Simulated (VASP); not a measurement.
## HBr: single point with r2SCAN+D3(BJ)

Crystal: HBr.

```
H Br
1.0
    -2.80105    0.02555    2.83383
     2.99161   -0.08407    3.02440
    -0.10962    5.69524   -0.05851
H Br
2 2
Direct
  0.98027 0.98344 0.02661
  0.51998 0.51775 0.51638
  0.97007 0.98751 0.51706
  0.47745 0.50440 0.00570
```

* Program: VASP 6.6.1
* Task: single point
* Functional: r2SCAN
* Dispersion: D3(BJ)
* Potentials or basis: VASP PAW PBE potentials, release 64 (H, Br)
* Cutoff: 550 eV
* k mesh: 5 × 4 × 3
* Occupations: methfessel-paxton, width 0.0713 eV
* Spin: no spin polarisation
* Dipole correction: no
* Further INCAR settings: ALGO = Normal; EDIFF = 1e-06; NBANDS = 16

```json
{
 "Pressure": "-8.3 GPa",
 "Largest force": "0.765 eV/Å",
 "Band gap on the k mesh": "zero (bands 8 and 9 overlap by 0.01 eV)",
 "Dispersion energy per atom": "-0.058 eV"
}
```

Forces in eV/Å, atoms in the order of the input:
```
H   -0.281  0.215 -0.179
H   -0.100  0.270  0.709
Br   0.118 -0.294 -0.681
Br   0.263 -0.192  0.151
```

Stress tensor (GPa, compression positive):
```
-7.57  0.47 -0.86
 0.47 -9.31  0.26
-0.86  0.26 -8.08
```

Levels at points of the mesh, in eV from the Fermi level:
```
           k point  band 5  band 6  band 7  band 8  band 9  band 10  band 11  band 12
(0.00, 0.00, 0.00)   -0.81   -0.46   -0.30   -0.15    0.04     0.14     8.90    10.73
(0.00, 0.50, 0.00)   -1.09   -0.93   -0.23   -0.14    1.64     1.73     9.00     9.18
```

Run time: 3 min on 1 thread of Intel Xeon 8481C, on a shared host, peak memory 0.25 GiB.

Caveat: the k points lie up to 0.37 Å⁻¹ apart; three body term missing; semilocal functionals underestimate gaps, and a narrow one can read as zero; the PAW data sets were made with another functional, which shifts forces and pressure a little.
